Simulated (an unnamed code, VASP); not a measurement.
**Two plane-wave programs on SnO2**

INCAR

```
SYSTEM = SnO2
ALGO     = Normal         ! electronic algorithm
EDIFF    = 1E-6           ! SCF threshold, eV
ENCUT    = 600            ! plane-wave cutoff, eV
GGA      = PS             ! functional
GGA_COMPAT= .FALSE.      
ISIF     = 2              ! what is computed and relaxed
ISMEAR   = -1             ! smearing method
LASPH    = .TRUE.         ! aspherical terms in the spheres
LCHARG   = .FALSE.        ! write CHGCAR
LREAL    = .FALSE.        ! projectors in reciprocal space
LWAVE    = .FALSE.        ! write WAVECAR
NBANDS   = 64             ! bands
NELM     = 120            ! most SCF steps
PREC     = Accurate       ! precision mode
SIGMA    = 0.05           ! smearing width, eV
```

File KPOINTS:

```
k-points
0
G
  6 6 6
  0 0 0
```

The input POSCAR:

```
SnO2
1.0
   -3.1825743698      3.3447673806      3.3443275465
    3.1825743698     -3.3447673806      3.3443275465
    3.1825743698      3.3447673806     -3.3443275465
Sn O
4 8
Direct
    0.5000000000      0.0000000000      0.0000000000
    0.5000000000      0.5000000000      0.5000000000
    0.0035990000      0.7535990000      0.2500000000
    0.9964010000      0.2464010000      0.7500000000
    0.8064960000      0.8037740000      0.4972780000
    0.8064960000      0.3092180000      0.0027220000
    0.3024350000      0.2459400000      0.0564950000
    0.6894450000      0.2459400000      0.4435050000
    0.3105550000      0.7540600000      0.5564950000
    0.1935040000      0.6907820000      0.9972780000
    0.6975650000      0.7540600000      0.9435050000
    0.1935040000      0.1962260000      0.5027220000
```

The input input.yaml:

```yaml
crystal:
  lattice:
    - [-3.1825743698, 3.3447673806, 3.3443275465]
    - [3.1825743698, -3.3447673806, 3.3443275465]
    - [3.1825743698, 3.3447673806, -3.3443275465]
  atoms:
    - { symbol: Sn, position: [0.5, 0.0, 0.0] }
    - { symbol: Sn, position: [0.5, 0.5, 0.5] }
    - { symbol: Sn, position: [0.003599, 0.753599, 0.25] }
    - { symbol: Sn, position: [0.996401, 0.246401, 0.75] }
    - { symbol: O, position: [0.806496, 0.803774, 0.497278] }
    - { symbol: O, position: [0.806496, 0.309218, 0.002722] }
    - { symbol: O, position: [0.302435, 0.24594, 0.056495] }
    - { symbol: O, position: [0.689445, 0.24594, 0.443505] }
    - { symbol: O, position: [0.310555, 0.75406, 0.556495] }
    - { symbol: O, position: [0.193504, 0.690782, 0.997278] }
    - { symbol: O, position: [0.697565, 0.75406, 0.943505] }
    - { symbol: O, position: [0.193504, 0.196226, 0.502722] }
hamiltonian:
  xc: pbesol
  pseudopotentials: { kind: paw }
kpoints:
  mp_grid: { grid: [6, 6, 6] }
scf:
  occupations: { method: fermi_dirac, width: 0.05 }
output:
  forces: true
  stress: true
  eigenvalues: true
  write_density: true
  write_potential: true
  elf: true
  volumetric_format: npy
```

Alike in both runs: task single point; functional PBEsol; k mesh 6 × 6 × 6; occupations fermi-dirac, width 0.05 eV; no spin polarisation.

|  | VASP | unnamed code |
| --- | --- | --- |
| version | VASP 6.6.1 | unnamed code |
| potentials or method | VASP PAW PBE potentials, release 64 (Sn_d, O) | unnamed-code PAW |
| plane-wave cutoff (eV) | 600 | 420 |
| valence electrons in the cell | 104 | 104 |

|  | VASP | unnamed code | unnamed code less VASP |
| --- | --- | --- | --- |
| gap on the k mesh at the Fermi level (eV) | 1.22 | 1.22 | +0.003 |
| least direct gap on the mesh (eV) | 1.22 | 1.22 | +0.003 |
| pressure (GPa) | 6.1 | 5.5 | -0.54 |
| traceless stress, the component that is largest in VASP (GPa) | 1.48 | 1.26 | -0.218 |
| rms of the force components (eV/Å) | 0.070 | 0.062 | -0.0074 |

VASP's potentials were made for PBE, not for PBEsol. Atom by atom the forces differ by 0.008 eV/Å (rms over components).

Time and hardware:

|  | VASP | unnamed code |
| --- | --- | --- |
| wall time | not given | 12 s |
| run on | 1 core | 4 threads |
| processor | Intel Xeon 6975P-C (Granite Rapids) | Arm Neoverse V1 |
| launch command | `mpirun -np 1 vasp_std > vasp.out` | `dft run input.yaml --threads 4 --pin off --max-ram 11264MiB --backend cpu --events-out ev --progress --plain --runs-dir out` |

Each time is that of a single run on a host shared with other jobs, which can slow it. A time includes anything else that the run computed. The unnamed code was a development build. These times show the scale of the cost.
